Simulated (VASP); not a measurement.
A run of VASP 6.6.1:

POSCAR

```
MoW3
1.0
    4.4954007887      0.0000000000      0.0000000000
    0.0000000000      4.4954007887      0.0000000000
    0.0000000000      0.0000000000      3.1766378747
Mo W
1 3
Direct
    0.0000000000      0.0000000000      0.5000000000
    0.0000000000      0.5000000000      0.0000000000
    0.5000000000      0.5000000000      0.5000000000
    0.5000000000      0.0000000000      0.0000000000
```

INCAR.step1

```
SYSTEM = MoW3
ALGO = Normal ; EDIFF = 1E-4
ENCUT = 520 ; GGA = PE
ISMEAR = 0 ; LASPH = .TRUE.
LCHARG = .FALSE. ; LREAL = .FALSE.
LWAVE = .TRUE. ; NBANDS = 36
NELM = 100 ; PREC = Accurate
SIGMA = 0.1
```

The input INCAR.step2:

```
SYSTEM = MoW3
ALGO = Normal ; EDIFF = 1E-6
ENCUT = 520 ; ISIF = 2
ISMEAR = 0 ; ISTART = 1
LASPH = .TRUE. ; LCHARG = .TRUE.
LELF = .TRUE. ; LMIXTAU = .TRUE.
LREAL = .FALSE. ; LVHAR = .TRUE.
LWAVE = .FALSE. ; METAGGA = R2SCAN
NBANDS = 36 ; NELM = 100
PREC = Accurate ; SIGMA = 0.1
```

File KPOINTS:

```
k-points
0
G
  10 10 14
  0 0 0
```

Potentials or basis: VASP PAW PBE potentials, release 64 (Mo_sv, W_sv).

Launch:

```console
$ cat potpaw_PBE.64/Mo_sv/POTCAR potpaw_PBE.64/W_sv/POTCAR > POTCAR
$ cp INCAR.step1 INCAR
$ mpirun -np 1 vasp_std > vasp.out
$ cp INCAR.step2 INCAR
$ mpirun -np 1 vasp_std > vasp.out
```

Hardware: 1 thread of Intel(R) Xeon(R) Platinum 8488C (Sapphire Rapids), on a shared host.

How long does it take, and how much memory?

Wall time 11 min on 1 thread of Intel(R) Xeon(R) Platinum 8488C (Sapphire Rapids), on a shared host, peak memory 0.42 GiB. Counts: k points 168.
